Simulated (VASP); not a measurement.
# GeW4 (Pm-3m) in VASP: notebook

The runs below take GeW4 through single point, relaxation of cell and atoms, with PBE.

Program: VASP 6.6.1. These are calculated values, not measurements. Logs are shortened: lines on timing, memory, paths and dates and some standing lists are left out, and cuts for length are marked.

### Step 1. The cell of the first run

Symmetry: Pm-3m, No. 221, cubic system. The conventional cell has a = 4.796 Å, b = 4.796 Å, c = 4.796 Å, α = 90.00°, β = 90.00°, γ = 90.00°. Ge (site symmetry m-3m) has 20 W at 3.39 to 4.15 Å within 4.5 Å. W (site symmetry m-3m) has 6 W at 2.40 Å within 3.2 Å. Within 3.2 Å of W (site symmetry 4/mmm) lie 2 W at 2.40 Å.

The cell was generated, and may not be a known phase.

### Step 2. Single point, PBE

INCAR reads:

```
SYSTEM = GeW4
ALGO = Normal
EDIFF = 1E-6
ENCUT = 500
GGA = PE
GGA_COMPAT = .False.
ISIF = 2
ISMEAR = 0
LASPH = .True.
LCHARG = .False.
LREAL = .False.
LWAVE = .False.
NBANDS = 43
NELM = 120
PREC = Accurate
SIGMA = 0.1
```

KPOINTS reads:

```
k-points
0
Gamma
  4 4 4
  0 0 0
```

POSCAR reads:

```
GeW4
1.0
    4.7963338063      0.0000000000      0.0000000000
    0.0000000000      4.7963338063      0.0000000000
    0.0000000000      0.0000000000      4.7963338063
Ge W
1 4
Direct
    0.0000000000      0.0000000000      0.0000000000
    0.5000000000      0.5000000000      0.5000000000
    0.0000000000      0.5000000000      0.5000000000
    0.5000000000      0.0000000000      0.5000000000
    0.5000000000      0.5000000000      0.0000000000
```

Potentials or basis: VASP PAW PBE potentials, release 64 (Ge_d, W_sv).

Run with:

```bash
cat potpaw_PBE.64/Ge_d/POTCAR potpaw_PBE.64/W_sv/POTCAR > POTCAR
mpirun -np 1 vasp_std > vasp.out
```

OUTCAR:

```text
SYSTEM = GeW4
   EDIFF = 1E-6
   ENCUT = 500
   GGA = PE
   ISIF = 2
   ISMEAR = 0
   LASPH = .True.
   LREAL = .False.
   NELM = 120
   PREC = Accurate

 ion  position               nearest neighbor table
   1  0.000  0.000  0.000-
   2  0.500  0.500  0.500-   3 2.40   4 2.40   5 2.40   5 2.40   4 2.40   3 2.40
   3  0.000  0.500  0.500-   2 2.40   2 2.40   5 3.39   5 3.39   4 3.39   4 3.39   4 3.39   5 3.39
                             5 3.39   4 3.39
   4  0.500  0.000  0.500-   2 2.40   2 2.40   5 3.39   5 3.39   3 3.39   3 3.39   5 3.39   5 3.39
                             3 3.39   3 3.39
   5  0.500  0.500  0.000-   2 2.40   2 2.40   4 3.39   3 3.39   3 3.39   4 3.39   4 3.39   4 3.39
                             3 3.39   3 3.39

  LATTYP: Found a simple cubic cell.
 ALAT       =     4.7963338063

  Lattice vectors:

 A1 = (   4.7963338063,   0.0000000000,   0.0000000000)
 A2 = (   0.0000000000,   4.7963338063,   0.0000000000)
 A3 = (   0.0000000000,   0.0000000000,   4.7963338063)

Analysis of symmetry for initial positions (statically):
=====================================================================
 Subroutine PRICEL returns:
 Original cell was already a primitive cell.

 Routine SETGRP: Setting up the symmetry group for a
 simple cubic supercell.

 Subroutine GETGRP returns: Found 48 space group operations
 (whereof 48 operations were pure point group operations)
 out of a pool of 48 trial point group operations.

The static configuration has the point symmetry O_h .

Analysis of symmetry for dynamics (positions and initial velocities):
=====================================================================
 Subroutine PRICEL returns:
 Original cell was already a primitive cell.

 Routine SETGRP: Setting up the symmetry group for a
 simple cubic supercell.

 Subroutine GETGRP returns: Found 48 space group operations
 (whereof 48 operations were pure point group operations)
 out of a pool of 48 trial point group operations.

The dynamic configuration has the point symmetry O_h .

 Subroutine INISYM returns: Found 48 space group operations
 (whereof 48 operations are pure point group operations),
 and found     1 'primitive' translations

----------------------------------------------------------------------------------------

                                     Primitive cell

  volume of cell :     110.3388

  direct lattice vectors                    reciprocal lattice vectors
     4.796333806  0.000000000  0.000000000     0.208492578  0.000000000  0.000000000
     0.000000000  4.796333806  0.000000000     0.000000000  0.208492578  0.000000000
     0.000000000  0.000000000  4.796333806     0.000000000  0.000000000  0.208492578

  length of vectors
     4.796333806  4.796333806  4.796333806     0.208492578  0.208492578  0.208492578

  position of ions in fractional coordinates (direct lattice)
     0.000000000  0.000000000  0.000000000
     0.500000000  0.500000000  0.500000000
     0.000000000  0.500000000  0.500000000
     0.500000000  0.000000000  0.500000000
     0.500000000  0.500000000  0.000000000

  ion indices of the primitive-cell ions
   primitive index   ion index
                 1           1
                 2           2
                 3           3
                 4           4
                 5           5

----------------------------------------------------------------------------------------

 KPOINTS: k-points

Automatic generation of k-mesh.
 Grid dimensions read from file:
 generate k-points for:    4    4    4

 Generating k-lattice:

  Cartesian coordinates                     Fractional coordinates (reciprocal lattice)
     0.052123144  0.000000000  0.000000000     0.250000000  0.000000000  0.000000000
     0.000000000  0.052123144  0.000000000     0.000000000  0.250000000  0.000000000
     0.000000000  0.000000000  0.052123144     0.000000000  0.000000000  0.250000000

  Length of vectors
     0.052123144  0.052123144  0.052123144

  Shift w.r.t. Gamma in fractional coordinates (k-lattice)
     0.000000000  0.000000000  0.000000000

 Subroutine IBZKPT returns following result:
 ===========================================

 Found     10 irreducible k-points:

 Following reciprocal coordinates:
            Coordinates               Weight
  0.000000  0.000000  0.000000      1.000000
  0.250000  0.000000  0.000000      6.000000
  0.500000  0.000000  0.000000      3.000000
  0.250000  0.250000  0.000000     12.000000
  0.500000  0.250000  0.000000     12.000000
  0.500000  0.500000  0.000000      3.000000
  0.250000  0.250000  0.250000      8.000000
  0.500000  0.250000  0.250000     12.000000
  0.500000  0.500000  0.250000      6.000000
  0.500000  0.500000  0.500000      1.000000
   k-points           NKPTS =     10   k-points in BZ     NKDIM =     10   number of bands    NBANDS=     43
   number of dos      NEDOS =    301   number of ions     NIONS =      5
   total plane-waves  NPLWV =  46656
   dimension x,y,z NGX =    36 NGY =   36 NGZ =   36
   dimension x,y,z NGXF=    72 NGYF=   72 NGZF=   72
   ions per type =               1   4
   NGX,Y,Z   is equivalent  to a cutoff of  12.48, 12.48, 12.48 a.u.
   NGXF,Y,Z  is equivalent  to a cutoff of  24.96, 24.96, 24.96 a.u.
 SYSTEM =  GeW4
   PREC   = accura    normal or accurate (medium, high low for compatibility)
   ISTART =      0    job   : 0-new  1-cont  2-samecut
   ICHARG =      2    charge: 1-file 2-atom 10-const
   ISPIN  =      1    spin polarized calculation?
   LNONCOLLINEAR =      F non collinear calculations
   LSORBIT =      F    spin-orbit coupling
   LASPH  =      T    aspherical Exc in radial PAW
   ENCUT  =  500.0 eV  36.75 Ry    6.06 a.u.   8.74  8.74  8.74*2*pi/ulx,y,z
   NELM   =    120;   NELMIN=  2; NELMDL= -5     # of ELM steps
   EDIFF  = 0.1E-05   stopping-criterion for ELM
   LREAL  =      F    real-space projection
   EDIFFG = 0.1E-04   stopping-criterion for IOM
   NSW    =      0    number of steps for IOM
   IBRION =     -1    ionic relax: 0-MD 1-quasi-New 2-CG
   NFREE  =      0    steps in history (QN), initial steepest desc. (CG)
   ISIF   =      2    stress and relaxation
   ISYM   =      2    0-nonsym 1-usesym 2-fastsym
   POTIM  = 0.5000    time-step for ionic-motion
   TEBEG  =    0.0;   TEEND  =   0.0 temperature during run
   PSTRESS=    0.0 pullay stress
   NELECT =      70.0000    total number of electrons
   NUPDOWN=      -1.0000    fix difference up-down
   EMIN   =  10.00;   EMAX   =-10.00  energy-range for DOS
   EFERMI =   0.00;   METHOD = LEGACY
   ISMEAR =     0;   SIGMA  =   0.10  broadening in eV -4-tet -1-fermi 0-gaus
   EFERMI_NEDOS =   21; number of points for ismear=-14 and -15
   IALGO  =     38    algorithm
   IMIX   =      4    mixing-type and parameters
     AMIX     =   0.40;   BMIX     =  1.00
     AMIX_MAG =   1.60;   BMIX_MAG =  1.00
  volume/ion in A,a.u.               =      22.07       148.92
  Fermi-wavevector in a.u.,A,eV,Ry     =   1.406689  2.658257 26.922856  1.978774
  Thomas-Fermi vector in A             =   2.529024
   LORBIT       =      0    0 simple, 1 ext, 2 COOP (PROOUT), +10 PAW based schemes
   GGA     = PE    functional components
   LHFCALC =     F    Hartree Fock is set to
   AEXX    =    0.0000 exact exchange contribution
   IVDW    =     0    specifies the selected vdW correction
   LEPSILON=     F    determine dielectric tensor
   LRPA    =     F    only Hartree local field effects (RPA)
 non-spin polarized calculation
 Gauss-broadening in eV      SIGMA  =   0.10
  energy-cutoff  :      500.00
  volume of cell :      110.34
 maximum number of plane-waves:      2826
 NGX is ok and might be reduce to    36

 number of electron      69.9999961 magnetization

 Free energy of the ion-electron system (eV)
  ---------------------------------------------------
  ext. energy  EPLUGINS =         0.00000000
  ---------------------------------------------------
  free energy    TOTEN  =       -44.79783793 eV

  energy without entropy =      -44.74245046  energy(sigma->0) =      -44.77014419

 E-fermi :   6.7836     XC(G=0): -11.3387

 val. band max:        6.7711771691   @ k =   0.5000   0.5000   0.5000
 cond. band min:       6.8056870626   @ k =   0.5000   0.0000   0.0000
 fundamental gap:      0.0345098935
 Fermi energy:         6.7836211825

 k-point     1 :       0.0000    0.0000    0.0000
  band No.  band energies     occupation
      1     -67.6838      2.00000
      2     -67.6226      2.00000
      3     -67.6226      2.00000
      4     -66.5639      2.00000
      5     -32.8426      2.00000
      6     -32.8426      2.00000
[... 35 lines left out ...]
     42       9.9088      0.00000
     43       9.9088      0.00000

 k-point     2 :       0.2500    0.0000    0.0000
  band No.  band energies     occupation
      1     -67.6744      2.00000
      2     -67.6240      2.00000
      3     -67.6226      2.00000
      4     -66.5732      2.00000
      5     -32.8348      2.00000
      6     -32.8348      2.00000
[... 35 lines left out ...]
     42       9.7046      0.00000
     43      10.3167      0.00000

 k-point     3 :       0.5000    0.0000    0.0000
  band No.  band energies     occupation
      1     -67.6641      2.00000
      2     -67.6261      2.00000
      3     -67.6227      2.00000
      4     -66.5825      2.00000
      5     -32.8269      2.00000
      6     -32.8269      2.00000
[... 35 lines left out ...]
     42       9.4449      0.00000
     43       9.6183      0.00000

 k-point     4 :       0.2500    0.2500    0.0000
  band No.  band energies     occupation
      1     -67.6650      2.00000
      2     -67.6244      2.00000
      3     -67.6235      2.00000
      4     -66.5825      2.00000
      5     -32.8270      2.00000
      6     -32.5185      2.00000
[... 219 lines left out ...]
     42       8.6810      0.00000
     43       8.8614      0.00000

 k-point     9 :       0.5000    0.5000    0.2500
  band No.  band energies     occupation
      1     -67.6350      2.00000
      2     -67.6261      2.00000
      3     -67.6261      2.00000
      4     -66.6117      2.00000
      5     -32.4804      2.00000
      6     -31.9029      2.00000
[... 35 lines left out ...]
     42       8.4084      0.00000
     43       8.4557      0.00000

 k-point    10 :       0.5000    0.5000    0.5000
  band No.  band energies     occupation
      1     -67.6261      2.00000
      2     -67.6261      2.00000
      3     -67.6261      2.00000
      4     -66.6218      2.00000
      5     -31.9357      2.00000
      6     -31.8845      2.00000
[... 35 lines left out ...]
     42       7.4975      0.00000
     43       7.4975      0.00000

------------------------ aborting loop because EDIFF is reached ----------------------------------------

  FORCE on cell =-STRESS in cart. coord.  units (eV):
  Direction    XX          YY          ZZ          XY          YZ          ZX
  --------------------------------------------------------------------------------------
  -------------------------------------------------------------------------------------
  Total        0.7519488      0.7519488      0.7519488      0.0000000      0.0000000     -0.0000000
  in kB       10.9186922     10.9186922     10.9186922      0.0000000      0.0000000     -0.0000000
  external PRESSURE =      10.9186922 kB  Pullay stress =       0.0000000 kB

 VOLUME and BASIS-vectors are now :
 -----------------------------------------------------------------------------
  energy-cutoff  :      500.00
  volume of cell :      110.34
      direct lattice vectors                 reciprocal lattice vectors
     4.796333806  0.000000000  0.000000000     0.208492578  0.000000000  0.000000000
     0.000000000  4.796333806  0.000000000     0.000000000  0.208492578  0.000000000
     0.000000000  0.000000000  4.796333806     0.000000000  0.000000000  0.208492578

 POSITION                                       TOTAL-FORCE (eV/Angst)
 -----------------------------------------------------------------------------------
      0.00000      0.00000      0.00000         0.000000      0.000000      0.000000
      2.39817      2.39817      2.39817         0.000000      0.000000      0.000000
      0.00000      2.39817      2.39817         0.000000      0.000000      0.000000
      2.39817      0.00000      2.39817         0.000000      0.000000      0.000000
      2.39817      2.39817      0.00000         0.000000      0.000000      0.000000
 -----------------------------------------------------------------------------------
    total drift:                                0.000000      0.000000      0.000000

  FREE ENERGIE OF THE ION-ELECTRON SYSTEM (eV)
  ---------------------------------------------------
  free  energy   TOTEN  =       -44.7978379312 eV

  energy  without entropy=      -44.7424504588  energy(sigma->0) =      -44.77014419
```

It took 38 s on 1 thread of Intel Xeon 8259CL, shared host; peak memory 0.22 GiB.

Results:

```
Free energy            : -44.7978 eV
Pressure               : 1.1 GPa
Band gap on the k mesh : zero (bands 35 and 36 overlap by 0.45 eV)
```

Levels at points of the mesh, in eV from the Fermi level:
```
           k point  band 31  band 32  band 33  band 34  band 35  band 36  band 37  band 38  band 39  band 40
(0.00, 0.00, 0.00)    -0.95    -0.95    -0.95    -0.66     0.06     0.06     0.06     1.94     1.98     1.98
(0.50, 0.00, 0.00)    -1.32    -1.25    -1.21    -0.95    -0.95    -0.33     0.02     0.21     1.27     1.98
(0.50, 0.50, 0.00)    -1.59    -1.59    -1.55    -0.70    -0.07    -0.07     0.11     0.55     0.84     1.04
(0.50, 0.50, 0.50)    -1.12    -1.12    -0.11    -0.01    -0.01    -0.01     0.07     0.07     0.39     0.39
```

Caveat: spin-orbit coupling is left out, which moves the levels of the heavy elements.

### Step 3. Relaxation of cell and atoms, PBE

This run uses another cell than the first one, of 16.54 Å³/atom.

INCAR reads:

```
SYSTEM = GeW4
ALGO = Normal
EDIFF = 1E-7
EDIFFG = -0.04
ENCUT = 500
GGA = PE
GGA_COMPAT = .FALSE.
IBRION = 2
ISIF = 3
ISMEAR = 0
LASPH = .TRUE.
LCHARG = .FALSE.
LREAL = .FALSE.
LWAVE = .FALSE.
NELM = 120
NELMIN = 4
NSW = 90
PREC = Accurate
SIGMA = 0.1
```

KPOINTS reads:

```
k-points
0
G
  4 4 4
  0 0 0
```

Changes to POSCAR since step 2:

```diff
@@ -2,5 +2,5 @@
 1.0
-    4.7963338063      0.0000000000      0.0000000000
-    0.0000000000      4.7963338063      0.0000000000
-    0.0000000000      0.0000000000      4.7963338063
+    4.3569590600      0.0000000000      0.0000000000
+    0.0000000000      4.3569590600      0.0000000000
+    0.0000000000      0.0000000000      4.3569590600
 Ge W
```

Potentials or basis: VASP PAW PBE potentials, release 64 (Ge_d, W_sv).

Run with:

```bash
cat potpaw_PBE.64/Ge_d/POTCAR potpaw_PBE.64/W_sv/POTCAR > POTCAR
mpirun -np 1 vasp_std > vasp.out
```

Wall time 2.2 min (1 thread of Intel Xeon 8259CL, shared host); peak memory 0.2 GiB.

It converged, with:

- Free energy: -44.7776 eV
- Relaxed volume: 22.24 Å³/atom
- Relaxed cell: a = 4.808 Å, b = 4.808 Å, c = 4.808 Å, α = 90.00°, β = 90.00°, γ = 90.00°
- Space group after relaxing (to 0.1 Å): Pm-3m (No. 221)
- Pressure after relaxing: 0.0 GPa
- Band gap on the k mesh: zero (bands 35 and 36 overlap by 0.43 eV)

Final structure:
```
CELL_PARAMETERS angstrom
4.80843 0.00000 0.00000
0.00000 4.80843 0.00000
0.00000 0.00000 4.80843
ATOMIC_POSITIONS crystal
Ge 0.00000 0.00000 0.00000
W 0.50000 0.50000 0.50000
W 0.00000 0.50000 0.50000
W 0.50000 0.00000 0.50000
W 0.50000 0.50000 0.00000
```

Levels at points of the mesh, in eV from the Fermi level:
```csv
k point,band 31,band 32,band 33,band 34,band 35,band 36,band 37,band 38,band 39,band 40
"(0.00, 0.00, 0.00)",-0.93,-0.93,-0.93,-0.68,0.07,0.07,0.07,1.92,1.96,1.96
"(0.50, 0.00, 0.00)",-1.30,-1.27,-1.19,-0.93,-0.93,-0.32,0.02,0.21,1.25,2.64
"(0.50, 0.50, 0.00)",-1.57,-1.57,-1.54,-0.70,-0.07,-0.07,0.12,0.54,0.83,1.03
"(0.50, 0.50, 0.50)",-1.10,-1.10,-0.12,-0.01,-0.01,-0.01,0.07,0.07,0.41,0.41
```

Caveat: the k points lie up to 0.33 Å⁻¹ apart in the final cell; the volume moved by over 15 % at a fixed basis, so the end points are rough; spin-orbit coupling is left out, which moves the levels of the heavy elements.

### Step 4. Single point, PBE

INCAR reads:

```
PREC = Accurate
ENCUT = 500
EDIFF = 1E-6
ISMEAR = 0
SIGMA = 0.1
LREAL = F
LASPH = T
NELM = 120
ALGO = Normal
ISIF = 2
LWAVE = F
LCHARG = F
GGA = PE
NBANDS = 43
GGA_COMPAT = F
```

KPOINTS reads:

```
regular mesh
0
Gamma
  8 8 8
```

Changes to POSCAR since step 3:

```diff
@@ -2,5 +2,5 @@
 1.0
-    4.3569590600      0.0000000000      0.0000000000
-    0.0000000000      4.3569590600      0.0000000000
-    0.0000000000      0.0000000000      4.3569590600
+    4.7937164082      0.0000000000      0.0000000000
+    0.0000000000      4.7937164082      0.0000000000
+    0.0000000000      0.0000000000      4.7937164082
 Ge W
```

Run with:

```bash
cat potpaw_PBE.64/Ge_d/POTCAR potpaw_PBE.64/W_sv/POTCAR > POTCAR
mpirun -np 1 vasp_std > vasp.out
```

Wall time 2.2 min (1 thread of Intel Xeon 8259CL, shared host); peak memory 0.28 GiB.

Results (log left out):

```yaml
Free_energy: -45.0110 eV
Pressure: 0.8 GPa
Band_gap_on_the_k_mesh: zero (bands 35 and 36 overlap by 0.63 eV)
```

Levels at points of the mesh, in eV from the Fermi level:
```tsv
k point	band 33	band 34	band 35	band 36	band 37	band 38
(0.00, 0.00, 0.00)	-0.86	-0.59	0.12	0.12	0.12	1.99
(0.50, 0.00, 0.00)	-1.15	-0.88	-0.88	-0.28	0.08	0.27
(0.50, 0.50, 0.00)	-1.46	-0.63	-0.01	-0.01	0.16	0.61
(0.50, 0.50, 0.50)	-0.05	0.04	0.04	0.04	0.18	0.18
```

Caveat: spin-orbit coupling is left out, which moves the levels of the heavy elements.

(Continued in part 2 of 2.)

The gap in the log of VASP goes by the Fermi energy; the results here count the filled bands.